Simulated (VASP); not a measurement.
# MgSe (F-43m) in VASP: further runs

MgSe is run at these levels: PBE, r2SCAN; tasks: single point.

Everything below comes from runs of VASP 6.6.1. Logs are shortened: lines on timing, memory, paths and dates and some standing lists are left out, and cuts for length are marked.

### 1 The cell of the first run

Symmetry: F-43m, No. 216, cubic system. Conventional cell: a = 5.935 Å, b = 5.935 Å, c = 5.935 Å, α = 90.00°, β = 90.00°, γ = 90.00°. Mg (site symmetry -43m) has 4 Se at 2.57 Å within 3.4 Å. Se (site symmetry -43m) has 4 Mg at 2.57 Å within 3.4 Å.

### 2 Single point, PBE (volume changed by -3%)

INCAR

```
SYSTEM = MgSe
PREC = Accurate ; ENCUT = 600
EDIFF = 1E-6 ; ISMEAR = 0
SIGMA = 0.01 ; LREAL = .False.
LASPH = .True. ; NELM = 120
ALGO = Normal ; ISIF = 2
LWAVE = .False. ; LCHARG = .False.
GGA = PE ; NBANDS = 11
GGA_COMPAT = .False.
```

KPOINTS

```
regular mesh
0
Gamma
  6 6 6
  0 0 0
```

POSCAR

```
MgSe
1.0
    0.0000000000      2.9673129625      2.9673129625
    2.9673129625      0.0000000000      2.9673129625
    2.9673129625      2.9673129625      0.0000000000
Mg Se
1 1
Direct
    0.0000000000      0.0000000000      0.0000000000
    0.2500000000      0.2500000000      0.2500000000
```

Potentials or basis: VASP PAW PBE potentials, release 64 (Mg, Se).

Run with:

```console
cat potpaw_PBE.64/Mg/POTCAR potpaw_PBE.64/Se/POTCAR > POTCAR
mpirun -np 1 vasp_std > vasp.out
```

OUTCAR:

```text
SYSTEM = MgSe
   PREC = Accurate
   ENCUT = 600
   EDIFF = 1E-6
   ISMEAR = 0
   LREAL = .False.
   LASPH = .True.
   NELM = 120
   ISIF = 2
   GGA = PE

 ion  position               nearest neighbor table
   1  0.000  0.000  0.000-   2 2.57   2 2.57   2 2.57   2 2.57
   2  0.250  0.250  0.250-   1 2.57   1 2.57   1 2.57   1 2.57

  LATTYP: Found a face centered cubic cell.
 ALAT       =     5.9346259250

  Lattice vectors:

 A1 = (   0.0000000000,   2.9673129625,   2.9673129625)
 A2 = (   2.9673129625,   0.0000000000,   2.9673129625)
 A3 = (   2.9673129625,   2.9673129625,   0.0000000000)

Analysis of symmetry for initial positions (statically):
=====================================================================
 Subroutine PRICEL returns:
 Original cell was already a primitive cell.

 Routine SETGRP: Setting up the symmetry group for a
 face centered cubic supercell.

 Subroutine GETGRP returns: Found 24 space group operations
 (whereof 24 operations were pure point group operations)
 out of a pool of 48 trial point group operations.

The static configuration has the point symmetry T_d .

Analysis of symmetry for dynamics (positions and initial velocities):
=====================================================================
 Subroutine PRICEL returns:
 Original cell was already a primitive cell.

 Routine SETGRP: Setting up the symmetry group for a
 face centered cubic supercell.

 Subroutine GETGRP returns: Found 24 space group operations
 (whereof 24 operations were pure point group operations)
 out of a pool of 48 trial point group operations.

The dynamic configuration has the point symmetry T_d .

 Subroutine INISYM returns: Found 24 space group operations
 (whereof 24 operations are pure point group operations),
 and found     1 'primitive' translations

----------------------------------------------------------------------------------------

                                     Primitive cell

  volume of cell :      52.2541

  direct lattice vectors                    reciprocal lattice vectors
     0.000000000  2.967312962  2.967312962    -0.168502617  0.168502617  0.168502617
     2.967312962  0.000000000  2.967312962     0.168502617 -0.168502617  0.168502617
     2.967312962  2.967312962  0.000000000     0.168502617  0.168502617 -0.168502617

  length of vectors
     4.196414235  4.196414235  4.196414235     0.291855094  0.291855094  0.291855094

  position of ions in fractional coordinates (direct lattice)
     0.000000000  0.000000000  0.000000000
     0.250000000  0.250000000  0.250000000

  ion indices of the primitive-cell ions
   primitive index   ion index
                 1           1
                 2           2

----------------------------------------------------------------------------------------

 KPOINTS: regular mesh

Automatic generation of k-mesh.
 Grid dimensions read from file:
 generate k-points for:    6    6    6

 Generating k-lattice:

  Cartesian coordinates                     Fractional coordinates (reciprocal lattice)
    -0.028083770  0.028083770  0.028083770     0.166666667  0.000000000  0.000000000
     0.028083770 -0.028083770  0.028083770     0.000000000  0.166666667  0.000000000
     0.028083770  0.028083770 -0.028083770     0.000000000  0.000000000  0.166666667

  Length of vectors
     0.048642516  0.048642516  0.048642516

  Shift w.r.t. Gamma in fractional coordinates (k-lattice)
     0.000000000  0.000000000  0.000000000

 Subroutine IBZKPT returns following result:
 ===========================================

 Found     16 irreducible k-points:

 Following reciprocal coordinates:
            Coordinates               Weight
  0.000000  0.000000  0.000000      1.000000
  0.166667  0.000000  0.000000      8.000000
  0.333333  0.000000  0.000000      8.000000
  0.500000  0.000000  0.000000      4.000000
  0.166667  0.166667  0.000000      6.000000
  0.333333  0.166667  0.000000     24.000000
[... 8 lines left out ...]
 -0.333333  0.333333  0.166667     24.000000
 -0.333333  0.500000  0.166667     12.000000
   k-points           NKPTS =     16   k-points in BZ     NKDIM =     16   number of bands    NBANDS=     11
   number of dos      NEDOS =    301   number of ions     NIONS =      2
   total plane-waves  NPLWV =  46656
   dimension x,y,z NGX =    36 NGY =   36 NGZ =   36
   dimension x,y,z NGXF=    72 NGYF=   72 NGZF=   72
   ions per type =               1   1
   NGX,Y,Z   is equivalent  to a cutoff of  14.26, 14.26, 14.26 a.u.
   NGXF,Y,Z  is equivalent  to a cutoff of  28.52, 28.52, 28.52 a.u.
 SYSTEM =  MgSe
   PREC   = accura    normal or accurate (medium, high low for compatibility)
   ISTART =      0    job   : 0-new  1-cont  2-samecut
   ICHARG =      2    charge: 1-file 2-atom 10-const
   ISPIN  =      1    spin polarized calculation?
   LNONCOLLINEAR =      F non collinear calculations
   LSORBIT =      F    spin-orbit coupling
   LASPH  =      T    aspherical Exc in radial PAW
   ENCUT  =  600.0 eV  44.10 Ry    6.64 a.u.   8.38  8.38  8.38*2*pi/ulx,y,z
   NELM   =    120;   NELMIN=  2; NELMDL= -5     # of ELM steps
   EDIFF  = 0.1E-05   stopping-criterion for ELM
   LREAL  =      F    real-space projection
   EDIFFG = 0.1E-04   stopping-criterion for IOM
   NSW    =      0    number of steps for IOM
   IBRION =     -1    ionic relax: 0-MD 1-quasi-New 2-CG
   NFREE  =      0    steps in history (QN), initial steepest desc. (CG)
   ISIF   =      2    stress and relaxation
   ISYM   =      2    0-nonsym 1-usesym 2-fastsym
   POTIM  = 0.5000    time-step for ionic-motion
   TEBEG  =    0.0;   TEEND  =   0.0 temperature during run
   PSTRESS=    0.0 pullay stress
   NELECT =       8.0000    total number of electrons
   NUPDOWN=      -1.0000    fix difference up-down
   EMIN   =  10.00;   EMAX   =-10.00  energy-range for DOS
   EFERMI =   0.00;   METHOD = LEGACY
   ISMEAR =     0;   SIGMA  =   0.01  broadening in eV -4-tet -1-fermi 0-gaus
   EFERMI_NEDOS =   21; number of points for ismear=-14 and -15
   IALGO  =     38    algorithm
   IMIX   =      4    mixing-type and parameters
     AMIX     =   0.40;   BMIX     =  1.00
     AMIX_MAG =   1.60;   BMIX_MAG =  1.00
  volume/ion in A,a.u.               =      26.13       176.31
  Fermi-wavevector in a.u.,A,eV,Ry     =   0.875786  1.654996 10.435691  0.767002
  Thomas-Fermi vector in A             =   1.995506
   LORBIT       =      0    0 simple, 1 ext, 2 COOP (PROOUT), +10 PAW based schemes
   GGA     = PE    functional components
   LHFCALC =     F    Hartree Fock is set to
   AEXX    =    0.0000 exact exchange contribution
   IVDW    =     0    specifies the selected vdW correction
   LEPSILON=     F    determine dielectric tensor
   LRPA    =     F    only Hartree local field effects (RPA)
 non-spin polarized calculation
 Gauss-broadening in eV      SIGMA  =   0.01
  energy-cutoff  :      600.00
  volume of cell :       52.25
 maximum number of plane-waves:      1807
 NGX is ok and might be reduce to    36
   NGX = 17   NGY = 17   NGZ = 17

 number of electron       8.0000000 magnetization

 Free energy of the ion-electron system (eV)
  ---------------------------------------------------
  ext. energy  EPLUGINS =         0.00000000
  ---------------------------------------------------
  free energy    TOTEN  =        -7.51235761 eV

  energy without entropy =       -7.51235761  energy(sigma->0) =       -7.51235761

 E-fermi :   0.7570     XC(G=0):  -8.2054

 val. band max:        0.7063564987   @ k =   0.0000   0.0000   0.0000
 cond. band min:       3.3728104703   @ k =   0.0000   0.0000   0.0000
 fundamental gap:      2.6664539716
 Fermi energy:         0.7570467206

 k-point     1 :       0.0000    0.0000    0.0000
  band No.  band energies     occupation
      1     -10.9144      2.00000
      2       0.7064      2.00000
      3       0.7064      2.00000
      4       0.7064      2.00000
      5       3.3728      0.00000
      6       7.8355      0.00000
      7       7.8355      0.00000
      8       7.8355      0.00000
      9      11.0079      0.00000
     10      11.0079      0.00000
     11      12.4145      0.00000

 k-point     2 :       0.1667    0.0000    0.0000
  band No.  band energies     occupation
      1     -10.7870      2.00000
      2      -0.4780      2.00000
      3       0.6044      2.00000
      4       0.6044      2.00000
      5       4.4545      0.00000
      6       7.6501      0.00000
      7       8.0918      0.00000
      8       8.0918      0.00000
      9      10.3176      0.00000
     10      10.3176      0.00000
     11      12.1149      0.00000

 k-point     3 :       0.3333    0.0000    0.0000
  band No.  band energies     occupation
      1     -10.5062      2.00000
      2      -1.9328      2.00000
      3       0.4213      2.00000
      4       0.4213      2.00000
      5       5.0112      0.00000
      6       7.9020      0.00000
      7       7.9020      0.00000
      8       8.4275      0.00000
      9      11.1808      0.00000
     10      11.1808      0.00000
     11      11.4758      0.00000

 k-point     4 :       0.5000    0.0000    0.0000
  band No.  band energies     occupation
      1     -10.3495      2.00000
      2      -2.5181      2.00000
      3       0.3383      2.00000
      4       0.3383      2.00000
      5       4.9499      0.00000
      6       7.6473      0.00000
      7       7.6473      0.00000
      8       8.9124      0.00000
      9      12.3215      0.00000
     10      13.5171      0.00000
     11      13.5171      0.00000

 k-point     5 :       0.1667    0.1667    0.0000
  band No.  band energies     occupation
      1     -10.7447      2.00000
      2      -0.4674      2.00000
      3       0.3741      2.00000
      4       0.3741      2.00000
      5       4.8704      0.00000
      6       6.9244      0.00000
      7       8.6056      0.00000
      8       8.6056      0.00000
      9       8.8857      0.00000
     10      11.4559      0.00000
     11      14.0227      0.00000
[... 99 lines left out ...]
 k-point    13 :       0.5000    0.5000    0.0000
  band No.  band energies     occupation
      1     -10.1649      2.00000
      2      -2.2459      2.00000
      3      -0.4084      2.00000
      4      -0.4084      2.00000
      5       4.1374      0.00000
      6       5.6049      0.00000
      7      11.4742      0.00000
      8      12.0228      0.00000
      9      12.0228      0.00000
     10      14.3073      0.00000
     11      14.3073      0.00000

 k-point    14 :       0.5000    0.3333    0.1667
  band No.  band energies     occupation
      1     -10.3148      2.00000
      2      -1.8749      2.00000
      3      -0.6959      2.00000
      4      -0.0523      2.00000
      5       5.9258      0.00000
      6       6.9599      0.00000
      7       7.5588      0.00000
      8       9.9014      0.00000
      9      10.6649      0.00000
     10      13.0257      0.00000
     11      14.4558      0.00000

 k-point    15 :      -0.3333    0.3333    0.1667
  band No.  band energies     occupation
      1     -10.2086      2.00000
      2      -1.9791      2.00000
      3      -1.0509      2.00000
      4      -0.2617      2.00000
      5       6.0508      0.00000
      6       6.9715      0.00000
      7       8.5564      0.00000
      8       9.3857      0.00000
      9      10.8101      0.00000
     10      12.8602      0.00000
     11      14.3548      0.00000

 k-point    16 :      -0.3333    0.5000    0.1667
  band No.  band energies     occupation
      1     -10.1604      2.00000
      2      -1.9604      2.00000
      3      -0.9345      2.00000
      4      -0.6332      2.00000
      5       5.2803      0.00000
      6       6.8487      0.00000
      7       9.1934      0.00000
      8       9.5997      0.00000
      9      12.1929      0.00000
     10      13.6868      0.00000
     11      14.2323      0.00000

------------------------ aborting loop because EDIFF is reached ----------------------------------------

  FORCE on cell =-STRESS in cart. coord.  units (eV):
  Direction    XX          YY          ZZ          XY          YZ          ZX
  --------------------------------------------------------------------------------------
  -------------------------------------------------------------------------------------
  Total        0.4626728      0.4626728      0.4626728      0.0000000      0.0000000      0.0000000
  in kB       14.1861497     14.1861497     14.1861497      0.0000000      0.0000000      0.0000000
  external PRESSURE =      14.1861497 kB  Pullay stress =       0.0000000 kB

 VOLUME and BASIS-vectors are now :
 -----------------------------------------------------------------------------
  energy-cutoff  :      600.00
  volume of cell :       52.25
      direct lattice vectors                 reciprocal lattice vectors
     0.000000000  2.967312962  2.967312962    -0.168502617  0.168502617  0.168502617
     2.967312962  0.000000000  2.967312962     0.168502617 -0.168502617  0.168502617
     2.967312962  2.967312962  0.000000000     0.168502617  0.168502617 -0.168502617

 POSITION                                       TOTAL-FORCE (eV/Angst)
 -----------------------------------------------------------------------------------
      0.00000      0.00000      0.00000        -0.000000     -0.000000     -0.000000
      1.48366      1.48366      1.48366         0.000000      0.000000      0.000000
 -----------------------------------------------------------------------------------
    total drift:                                0.000000      0.000000      0.000000

  FREE ENERGIE OF THE ION-ELECTRON SYSTEM (eV)
  ---------------------------------------------------
  free  energy   TOTEN  =        -7.5123576073 eV

  energy  without entropy=       -7.5123576073  energy(sigma->0) =       -7.51235761
```

Run time: 9.6 s. Hardware: 1 thread of AMD EPYC 9R45 (Zen 5), shared host; peak memory 0.17 GiB.

What came out:

- Free energy: -7.5124 eV
- Pressure: 1.4 GPa
- Band gap on the k mesh: 2.67 eV, direct

Levels at points of the mesh, in eV from the valence-band top:
| k point | band 2 | band 3 | band 4 | band 5 | band 6 | band 7 |
| --- | --- | --- | --- | --- | --- | --- |
| (0.00, 0.00, 0.00) | 0.00 | 0.00 | 0.00 | 2.67 | 7.13 | 7.13 |
| (0.50, 0.00, 0.00) | -3.22 | -0.37 | -0.37 | 4.24 | 6.94 | 6.94 |
| (0.50, 0.50, 0.00) | -2.95 | -1.11 | -1.11 | 3.43 | 4.90 | 10.77 |

(Continued in part 2 of 3.)
